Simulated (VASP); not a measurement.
GaF, 2 atoms in the cell. The structure is orthorhombic, space group Imm2 (No. 44). The conventional cell has a = 3.985 Å, b = 4.065 Å, c = 5.692 Å, α = 90.00°, β = 90.00°, γ = 90.00°. Within 3.2 Å of Ga (site symmetry mm2) lie 4 F at 2.45 to 2.48 Å. F (site symmetry mm2) has 4 Ga at 2.45 to 2.48 Å within 3.2 Å. 

| Item | Value |
| --- | --- |
| Program | VASP 6.6.1 |
| Task | single point |
| Functional | PBE |
| Potentials or basis | VASP PAW PBE potentials, release 64 (Ga_d, F) |
| Cutoff | 600 eV |
| k mesh | 7 × 7 × 7 |
| Occupations | fermi-dirac, width 0.05 eV |
| Spin | no spin polarisation |
| Dipole correction | no |
| Further INCAR settings | ALGO = Normal; EDIFF = 1e-06; NBANDS = 17 |

Potentials or basis: VASP PAW PBE potentials, release 64 (Ga_d, F).

Launch:

```sh
$ cat potpaw_PBE.64/Ga_d/POTCAR potpaw_PBE.64/F/POTCAR > POTCAR
$ mpirun -np 1 vasp_std > vasp.out
```

Hardware: 1 thread of Intel Xeon 8481C (shared host).

Estimate the wall time of this run.

Run time: 25 s on 1 thread of Intel Xeon 8481C (shared host), peak memory 0.21 GiB. Counts: scf iterations 13, k points 64.
